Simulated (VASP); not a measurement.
# ZnSi10N16 (a cell with a defect) in VASP: settings compared, part 2 of 2

VASP 6.6.1.

## 3. Single point, PBEsol

The input, INCAR:

```
SYSTEM = ZnSi10N16
  PREC = Accurate
  ENCUT = 520
  EDIFF = 1E-6
  ISMEAR = -1
  SIGMA = 0.01
  LREAL = .False.
  LASPH = .True.
  NELM = 120
  ALGO = Normal
  ISIF = 2
  LWAVE = .False.
  LCHARG = .True.
  GGA = PS
  LELF = .True.
  LVHAR = .True.
  NBANDS = 85
  NELECT = 136.0
  GGA_COMPAT = .False.
```

The input, KPOINTS:

```
Automatic mesh
0
Gamma
  1 1 1
  0.25 0.25 0.25
```

The input, POSCAR:

```
ZnSi10N16
1.0
    7.6633883300      0.0000000000      0.0000000000
   -3.8316941700      6.6366889800      0.0000000000
    0.0000000000      0.0000000000      5.8522780000
Si Zn N
10 1 16
Direct
    0.2185285800      0.8500750700      0.3742708800
    0.8209912400      0.5777083000      0.1258333300
    0.1867189600      0.4246330200      0.3706845400
    0.5663180700      0.7180153400      0.3741753500
    0.7748895500      0.1555918800      0.1224875700
    0.2093554000      0.8382947800      0.8636649800
    0.8125960600      0.5714002300      0.6216654500
    0.1773061100      0.4258070900      0.8583874200
    0.5675008500      0.7227368500      0.8639325000
    0.7619263800      0.1583807400      0.6195841800
    0.4351224500      0.2323160300     -0.0075590100
    0.3224265800      0.6887201400      0.3647974900
    0.6939945800      0.3242852300      0.1329095100
    0.9610321000      0.6585939300      0.3728296400
    0.2560997900      0.9677576800      0.1151650000
    0.6752906800      0.6969496900      0.1183206900
    0.4105060100      0.4226575900      0.3895695300
    0.0455463300      0.3179321800      0.1153133500
    0.7021080900      0.0099838400      0.3696537000
    0.3215828200      0.6879613200      0.8664735700
    0.6770171900      0.3207389600      0.6369593700
    0.9567258800      0.6531254600      0.8731171500
    0.2612443300      0.9710247100      0.6233537000
    0.6977832200      0.7200305100      0.6206491600
    0.3964208000      0.4238934100      0.8365714600
    0.0336478000      0.3170498000      0.6125453400
    0.7021436200      0.0110247400      0.8720657200
```

Potentials or basis: VASP PAW PBE potentials, release 64 (Si, Zn, N).

On the command line:

```
$ cat potpaw_PBE.64/Si/POTCAR potpaw_PBE.64/Zn/POTCAR potpaw_PBE.64/N/POTCAR > POTCAR
$ mpirun -np 1 vasp_std > vasp.out
```

OUTCAR:

```text
SYSTEM = ZnSi10N16
   PREC = Accurate
   ENCUT = 520
   EDIFF = 1E-6
   ISMEAR = -1
   LREAL = .False.
   LASPH = .True.
   NELM = 120
   ISIF = 2
   GGA = PS
   NELECT = 136.0

 ion  position               nearest neighbor table
   1  0.219  0.850  0.374-  23 1.67  15 1.71  12 1.77  14 1.78   6 2.87   6 2.99   2 3.06   7 3.11
                             3 3.15
   2  0.821  0.578  0.126-  13 1.68  14 1.72  22 1.73  16 1.76   7 2.90  11 2.92   7 2.95   4 3.03
                             6 3.04   1 3.06   5 3.07   9 3.08
   3  0.187  0.425  0.371-  17 1.73  12 1.75  26 1.76  18 1.79   4 2.64   8 2.86   8 3.00   5 3.13
                             1 3.15
   4  0.566  0.718  0.374-  24 1.76  16 1.76  12 1.77  19 1.94  17 1.96   3 2.64   9 2.87   9 2.99
                             7 3.01   2 3.03
   5  0.775  0.156  0.122-  13 1.69  19 1.74  27 1.75  18 1.81  10 2.91  10 2.95  11 3.04   2 3.07
                             8 3.13   3 3.13
   6  0.209  0.838  0.864-  23 1.66  15 1.71  22 1.74  20 1.75  11 2.73   1 2.87   1 2.99   7 3.04
                             2 3.04   8 3.05
   7  0.813  0.571  0.622-  21 1.67  24 1.75  22 1.76  14 1.76   2 2.90   2 2.95  10 2.99   4 3.01
                             9 3.01   6 3.04   1 3.11
   8  0.177  0.426  0.858-  25 1.69  20 1.74  26 1.75  18 1.77   9 2.70   3 2.86   3 3.00   6 3.05
[... 250 lines left out ...]
      4     -11.0165      2.00000
      5     -10.4568      2.00000
      6     -10.1630      2.00000
[... 487 lines left out ...]
     79      11.6540      0.00000
     80      11.8264      0.00000
 [bands above 80 left out]

------------------------ aborting loop because EDIFF is reached ----------------------------------------

  FORCE on cell =-STRESS in cart. coord.  units (eV):
  Direction    XX          YY          ZZ          XY          YZ          ZX
  --------------------------------------------------------------------------------------
  -------------------------------------------------------------------------------------
  Total       50.1546887     40.0388344     29.1057417     -0.0022399      1.3392090      1.6589173
  in kB      269.9758238    215.5235647    156.6722233     -0.0120573      7.2087787      8.9297248
  external PRESSURE =     214.0572039 kB  Pullay stress =       0.0000000 kB

 VOLUME and BASIS-vectors are now :
 -----------------------------------------------------------------------------
  energy-cutoff  :      520.00
  volume of cell :      297.64
      direct lattice vectors                 reciprocal lattice vectors
     7.663388330  0.000000000  0.000000000     0.130490582  0.075338772  0.000000000
    -3.831694170  6.636688980  0.000000000     0.000000000  0.150677545  0.000000000
     0.000000000  0.000000000  5.852278000     0.000000000  0.000000000  0.170873632

 POSITION                                       TOTAL-FORCE (eV/Angst)
 -----------------------------------------------------------------------------------
     -1.58256      5.64168      2.19034        -0.035124     -0.138704      0.018520
      4.07797      3.83407      0.73641        -0.026515     -0.039985     -0.098811
     -0.19616      2.81816      2.16935        -0.057140      0.027332     -0.043862
      1.58870      4.76524      2.18978         0.033479     -0.042973      0.061170
      5.34210      1.03261      0.71683         0.051930      0.046152     -0.049359
     -1.60772      5.56350      5.05441         0.069700     -0.134618      0.036847
[... 19 lines left out ...]
     -0.95698      2.10416      3.58479        -0.123523     -0.071985      0.028920
      5.33856      0.07317      5.10357        -0.051574      0.046141      0.002539
 -----------------------------------------------------------------------------------
    total drift:                               -0.000888      0.000413      0.000348

  FREE ENERGIE OF THE ION-ELECTRON SYSTEM (eV)
  ---------------------------------------------------
  free  energy   TOTEN  =      -190.0827502784 eV

  energy  without entropy=     -190.0826203947  energy(sigma->0) =     -190.08268534
```

stdout:

```text
POSCAR found type information on POSCAR SiZnN
 POSCAR found :  3 types and      27 ions
 scaLAPACK will be used
 -----------------------------------------------------------------------------
|                                                                             |
|                                                                             |
|     You have a (more or less) 'large supercell' and for larger cells it     |
|     might be more efficient to use real-space projection operators.         |
|     Therefore, try LREAL= Auto in the INCAR file.                           |
|     Mind: For very accurate calculation, you might also keep the            |
|     reciprocal projection scheme (i.e. LREAL=.FALSE.).                      |
|                                                                             |
 -----------------------------------------------------------------------------

 -----------------------------------------------------------------------------
|                                                                             |
|                                                                             |
|     You enforced a specific xc type in the INCAR file but a different       |
|     I HOPE YOU KNOW WHAT YOU ARE DOING!                                     |
|                                                                             |
 -----------------------------------------------------------------------------

 LDA part: xc-table for (Slater+PW92), standard interpolation
 POSCAR, INCAR and KPOINTS ok, starting setup
 FFT: planning ... GRIDC
 FFT: planning ... GRID_SOFT
 FFT: planning ... GRID
 WAVECAR not read
 entering main loop
 the old and the new charge density differ
 old charge density:   132.00000 new  136.00000
    0.405E+01
```

Wall time 6.3 min (1 thread of Intel Xeon (Emerald Rapids), shared host); peak memory 0.45 GiB.

Results:

```
Free energy   : -190.0828 eV
Largest force : 0.300 eV/Å
```

Forces on the atoms (eV/Å):
```
Si  -0.035 -0.139  0.019
Si  -0.027 -0.040 -0.099
Si  -0.057  0.027 -0.044
Si   0.033 -0.043  0.061
Si   0.052  0.046 -0.049
Si   0.070 -0.135  0.037
Si  -0.032  0.050 -0.025
Si  -0.107  0.110  0.045
Si  -0.036 -0.067  0.037
Si   0.098  0.008  0.003
Zn   0.069  0.059  0.018
N   -0.099 -0.003  0.063
N   -0.099  0.024 -0.134
N    0.102  0.124 -0.009
N    0.099  0.052 -0.105
N   -0.008 -0.021  0.039
N   -0.112  0.070 -0.001
N   -0.073 -0.063  0.189
N   -0.036  0.014  0.029
N   -0.070  0.009  0.057
N    0.076  0.039 -0.021
N    0.028  0.018 -0.055
N    0.054 -0.011 -0.035
N   -0.008 -0.055 -0.014
N    0.295 -0.048 -0.035
N   -0.124 -0.072  0.029
N   -0.052  0.046  0.003
```

Caveat: the cell carries a net charge on a neutralising background, which shifts energy and pressure; the cell is charged against a uniform background, so pressure and absolute levels hang on convention; the PAW data sets were made with another functional, which shifts forces and pressure a little.

## 4. Single point, PBEsol

The input, INCAR:

```
PREC     = Accurate       # precision mode
ENCUT    = 520            # plane-wave cutoff, eV
EDIFF    = 1E-6           # SCF threshold, eV
ISMEAR   = -1             # smearing method
SIGMA    = 0.01           # smearing width, eV
LREAL    = F              # projectors in reciprocal space
LASPH    = T              # aspherical terms in the spheres
NELM     = 120            # most SCF steps
ALGO     = Normal         # electronic algorithm
ISIF     = 2              # what is computed and relaxed
LWAVE    = F              # write WAVECAR
LCHARG   = T              # write CHGCAR
GGA      = PS             # functional
LELF     = T              # ELF
LVHAR    = T            
NELECT   = 136.0        
NBANDS   = 85             # bands
GGA_COMPAT= F
```

KPOINTS is that of step 3.

The input, POSCAR:

```
ZnSi10N16
1.0
    7.6633883300      0.0000000000      0.0000000000
   -3.8316941700      6.6366889800      0.0000000000
    0.0000000000      0.0000000000      5.8522780000
Si Zn N
10 1 16
Direct
    0.2299370100      0.8329681100      0.3779934600
    0.8290320800      0.5934960000      0.1274179400
    0.1787339700      0.4103158800      0.3702404500
    0.5830591500      0.7547496600      0.3749235300
    0.7715262900      0.1744480200      0.1261543200
    0.2322308100      0.8299182600      0.8673494800
    0.8197666500      0.5853451400      0.6289279900
    0.1765759700      0.4013177000      0.8599546700
    0.5905002000      0.7658244800      0.8727692900
    0.7587070300      0.1775634000      0.6233024400
    0.4065846700      0.2353200000      0.1329691300
    0.3286735100      0.6699116200      0.3663218000
    0.6935333800      0.3415865400      0.1420651700
    0.9657350300      0.6787476100      0.3782227900
    0.2936028300      0.9480776100      0.1223394400
    0.6724309900      0.7021655000      0.1216757400
    0.3586042100      0.3505706200      0.3918723500
    0.0338566800      0.3283061000      0.1159819000
    0.7026879200      0.0231331400      0.3733557600
    0.3323939200      0.6624584300      0.8679420200
    0.6796482200      0.3394057500      0.6438086700
    0.9679874500      0.6768863500      0.8768075100
    0.2993887200      0.9548674700      0.6232963400
    0.6770764900      0.7091983100      0.6265190200
    0.3058008900      0.2806123100      0.8588560200
    0.0262332800      0.3287661300      0.6126837800
    0.7039887700      0.0277101000      0.8752187400
```

Potentials or basis: VASP PAW PBE potentials, release 64 (Si, Zn, N).

On the command line:

```
$ cat potpaw_PBE.64/Si/POTCAR potpaw_PBE.64/Zn/POTCAR potpaw_PBE.64/N/POTCAR > POTCAR
$ mpirun -np 1 vasp_std > vasp.out
```

OUTCAR:

```text
PREC = Accurate
   ENCUT = 520
   EDIFF = 1E-6
   ISMEAR = -1
   LREAL = F
   LASPH = T
   NELM = 120
   ISIF = 2
   GGA = PS
   NELECT = 136.0

 ion  position               nearest neighbor table
   1  0.230  0.833  0.378-  23 1.65  15 1.68  12 1.76  14 1.76   6 2.86   6 2.99  11 3.04   4 3.05
                             2 3.05   3 3.06   7 3.11
   2  0.829  0.593  0.127-  13 1.68  14 1.73  22 1.74  16 1.77   7 2.92   7 2.94   5 3.02  11 3.02
                             1 3.05   4 3.08   6 3.09   9 3.12
[... 762 lines left out ...]
  Total       53.1542320     48.8941327     32.6097126     -3.7924792      0.4103361      0.6566259
  in kB      286.1219546    263.1904234    175.5336190    -20.4143963      2.2087832      3.5345275
  external PRESSURE =     241.6153324 kB  Pullay stress =       0.0000000 kB

 VOLUME and BASIS-vectors are now :
 -----------------------------------------------------------------------------
  energy-cutoff  :      520.00
  volume of cell :      297.64
      direct lattice vectors                 reciprocal lattice vectors
     7.663388330  0.000000000  0.000000000     0.130490582  0.075338772  0.000000000
    -3.831694170  6.636688980  0.000000000     0.000000000  0.150677545  0.000000000
     0.000000000  0.000000000  5.852278000     0.000000000  0.000000000  0.170873632

 POSITION                                       TOTAL-FORCE (eV/Angst)
 -----------------------------------------------------------------------------------
     -1.42958      5.52815      2.21212         0.058719     -0.072552      0.150918
      4.07910      3.93885      0.74569        -0.057049      0.042902     -0.033192
     -0.20250      2.72314      2.16675        -0.074159      0.051628     -0.045541
      1.57624      5.00904      2.19416         0.017256     -0.169151     -0.002151
      5.24407      1.15776      0.73829         0.181223      0.029066     -0.038107
     -1.40032      5.50791      5.07597         0.029014     -0.021529     -0.083260
[... 19 lines left out ...]
     -1.05870      2.18192      3.58560        -0.188858     -0.069961      0.268420
      5.28876      0.18390      5.12202        -0.052752      0.147292      0.000758
 -----------------------------------------------------------------------------------
    total drift:                                0.000981     -0.000462     -0.000523

  FREE ENERGIE OF THE ION-ELECTRON SYSTEM (eV)
  ---------------------------------------------------
  free  energy   TOTEN  =      -190.4460904069 eV

  energy  without entropy=     -190.4460855432  energy(sigma->0) =     -190.44608798
```

Run time: 9.2 min. Hardware: 1 thread of Intel Xeon Platinum 8259CL at 2.50GHz (Skylake/Cascade Lake), shared host; peak memory 0.45 GiB.

Results:

```
Free energy   : -190.4461 eV
Largest force : 0.336 eV/Å
```

Forces in eV/Å, atoms in the order of the input:
```
Si   0.059 -0.073  0.151
Si  -0.057  0.043 -0.033
Si  -0.074  0.052 -0.046
Si   0.017 -0.169 -0.002
Si   0.181  0.029 -0.038
Si   0.029 -0.022 -0.083
Si  -0.040  0.151 -0.102
Si  -0.005  0.063  0.016
Si  -0.015 -0.143  0.031
Si   0.193 -0.117 -0.097
Zn   0.064  0.000 -0.020
N   -0.098 -0.023  0.111
N   -0.133  0.008 -0.211
N    0.055  0.018  0.004
N    0.020 -0.010 -0.003
N    0.028  0.026  0.038
N    0.191  0.014 -0.235
N   -0.093 -0.082  0.281
N   -0.057  0.126  0.017
N   -0.086 -0.018  0.114
N   -0.027  0.046 -0.220
N    0.041 -0.023 -0.017
N    0.058 -0.068 -0.002
N    0.016 -0.030  0.028
N   -0.024  0.124  0.049
N   -0.189 -0.070  0.268
N   -0.053  0.147  0.001
```

Levels at points of the mesh, in eV from the Fermi level:
| k point | band 66 | band 67 | band 68 | band 69 | band 70 | band 71 |
| --- | --- | --- | --- | --- | --- | --- |
| (0.25, 0.25, 0.25) | -0.44 | -0.30 | -0.18 | 0.22 | 4.23 | 4.47 |

Caveat: the cell carries a net charge on a neutralising background, which shifts energy and pressure; the cell is charged against a uniform background, so pressure and absolute levels hang on convention; the PAW data sets were made with another functional, which shifts forces and pressure a little.
